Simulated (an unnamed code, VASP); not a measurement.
**Y in VASP and in the unnamed code**

INCAR

```
SYSTEM = Y
  PREC = Accurate
  ENCUT = 520
  EDIFF = 1E-6
  ISMEAR = -1
  SIGMA = 0.1
  LREAL = .False.
  LASPH = .True.
  NELM = 80
  ALGO = Normal
  ISIF = 2
  LWAVE = .False.
  LCHARG = .True.
  GGA = CA
  LELF = .True.
  LVHAR = .True.
  NBANDS = 24
```

File KPOINTS:

```
Automatic mesh
0
Gamma
  8 8 10
  0 0 0
```

The input POSCAR:

```
Y
1.0
    5.4021246857      0.0000000000      0.0000000000
   -2.7010623428      4.6783772123      0.0000000000
    0.0000000000      0.0000000000      3.3633917536
Y
3
Direct
    0.0000000000      0.0000000000      0.0000000000
    0.3333333333      0.6666666667      0.5000000000
    0.6666666667      0.3333333333      0.5000000000
```

Input for the unnamed code:

```yaml
crystal:
  lattice:
    - [5.4021246857, 0.0, 0.0]
    - [-2.7010623428, 4.6783772123, 0.0]
    - [0.0, 0.0, 3.3633917536]
  atoms:
    - { symbol: "Y", position: [0.0, 0.0, 0.0] }
    - { symbol: "Y", position: [0.3333333333, 0.6666666667, 0.5] }
    - { symbol: "Y", position: [0.6666666667, 0.3333333333, 0.5] }
hamiltonian:
  xc: lda
  pseudopotentials:
    kind: paw
    paw:
      "Y": "pseudopotentials/Y.paw"
basis:
  ecutwfc: 420
  fft_grid_basis: typed
kpoints:
  mp_grid: { grid: [8, 8, 10], shift: [0, 0, 0] }
magnetization:
  spin_polarized: false
scf:
  occupations: { method: fermi_dirac, width: 0.1 }
  lower_state_search: "off"
output:
  stress: true
```

Alike in both runs: task single point; functional LDA; k mesh 8 × 8 × 10; occupations fermi-dirac, width 0.1 eV; no spin polarisation.

|  | VASP | unnamed code |
| --- | --- | --- |
| version | VASP 6.6.1 | unnamed code |
| potentials or method | VASP PAW LDA potentials, release 64 (Y_sv), cutoff 520 eV | plane waves (420 eV) with PAW, scalar-relativistic |
| valence electrons in the cell | 33 | 33 |

```tsv
	VASP	unnamed code	unnamed code less VASP
pressure (GPa)	1.8	1.9	+0.16
traceless stress, the component that is largest in VASP (GPa)	-0.15	-0.14	+0.014
```

LDA's correlation is that of Perdew and Zunger in VASP and of Perdew and Wang (1992) in the unnamed code.
